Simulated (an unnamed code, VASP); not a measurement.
**Ga2BAs3 in VASP and in the unnamed code**

```
CELL_PARAMETERS angstrom
2.90419 1.67674 3.73572
-2.90419 1.67674 3.73572
0.00000 -3.35347 3.73572
ATOMIC_POSITIONS crystal
Ga 0.62076 0.62076 0.62076
Ga 0.37924 0.37924 0.37924
B 0.00000 0.00000 0.00000
As 0.00000 0.00000 0.50000
As 0.50000 0.00000 0.00000
As 0.00000 0.50000 0.00000
```

Alike in both runs: functional PBE; k mesh 4 × 4 × 4; occupations gaussian, width 0.2 eV; no spin polarisation.

The unnamed code relaxed the structure, and its values are those at the end. VASP's run is a single point on that final structure, the one shown.

|  | VASP | unnamed code |
| --- | --- | --- |
| version | VASP 6.6.1 | unnamed code |
| potentials or method | VASP PAW PBE potentials, release 64 (Ga_d, B, As) | scalar-relativistic, plane waves, PAW |
| plane-wave cutoff (eV) | 500 | 420 |
| valence electrons in the cell | 44 | 74 |

The unnamed code gave:

```
gap on the k mesh at the Fermi level (eV) : none
pressure (GPa)                            : 0.3
rms of the force components (eV/Å)        : 0.010
```

Question: What did VASP give for the same quantities?

Answer: gap on the k mesh at the Fermi level (eV): none; pressure (GPa): 0.4; rms of the force components (eV/Å): 0.010.

A gap of «none» marks a metal or a gap that the smearing closes. VASP's potentials hold 44 valence electrons a cell and the unnamed code's 74, so a difference there can come from the potentials and not from the codes.

Cost of the runs:

- unnamed code: 130 s of wall time on 1 thread of an Intel Xeon Platinum 8259CL (Skylake/Cascade Lake), started by `dft run input.yaml --threads 1 --pin off --max-ram 2560MiB --backend cpu --events-out ev --progress --plain --runs-dir out`.

Each time is that of a single run on a host shared with other jobs, which can slow it. The unnamed code's time covers its whole relaxation, of 15 steps. The unnamed code was a development build. These times show the scale of the cost.
